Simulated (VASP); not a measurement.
Here is a VASP 6.6.1 calculation.

The input INCAR:

```
SYSTEM = Sc2Al
PREC     = Accurate       ! precision mode
ENCUT    = 520            ! plane-wave cutoff, eV
EDIFF    = 1E-6           ! SCF threshold, eV
ISMEAR   = 0              ! smearing method
SIGMA    = 0.1            ! smearing width, eV
LREAL    = .FALSE.        ! projectors in reciprocal space
LASPH    = .TRUE.         ! aspherical terms in the spheres
NELM     = 100            ! most SCF steps
ALGO     = Fast           ! electronic algorithm
ISIF     = 2              ! what is computed and relaxed
LWAVE    = .FALSE.        ! write WAVECAR
LCHARG   = .FALSE.        ! write CHGCAR
GGA      = PS             ! functional
NBANDS   = 34             ! bands
```

The input KPOINTS:

```
regular mesh
0
G
  12 12 6
  0 0 0
```

File POSCAR:

```
Sc2Al
1.0
    4.6640750320      0.0000000000      0.0000000000
   -2.3320375160      4.0392074628      0.0000000000
    0.0000000000      0.0000000000      5.7928044454
Sc Al
4 2
Direct
    0.0000000000      0.0000000000      0.0000000000
    0.0000000000      0.0000000000      0.5000000000
    0.3333333333      0.6666666667      0.7500000000
    0.6666666667      0.3333333333      0.2500000000
    0.3333333333      0.6666666667      0.2500000000
    0.6666666667      0.3333333333      0.7500000000
```

Potentials or basis: VASP PAW PBE potentials, release 64 (Sc_sv, Al).

Run with:

```console
$ cat potpaw_PBE.64/Sc_sv/POTCAR potpaw_PBE.64/Al/POTCAR > POTCAR
$ mpirun -np 1 vasp_std > vasp.out
```

Problem. What does it give for the band gap on the k mesh?

Solution. Zero (bands 25 and 26 overlap by 0.95 eV).

Problem. Predict the pressure.

Solution. 12.0 GPa.

Caveat: the cell stands under pressure; the PAW data sets were made with another functional, which shifts forces and pressure a little.

The PBEsol single point behind this (6 atoms in its input) took 9.5 min on one MPI rank of Intel Xeon Platinum 8175M (Skylake/Cascade Lake). The host was shared with other jobs.
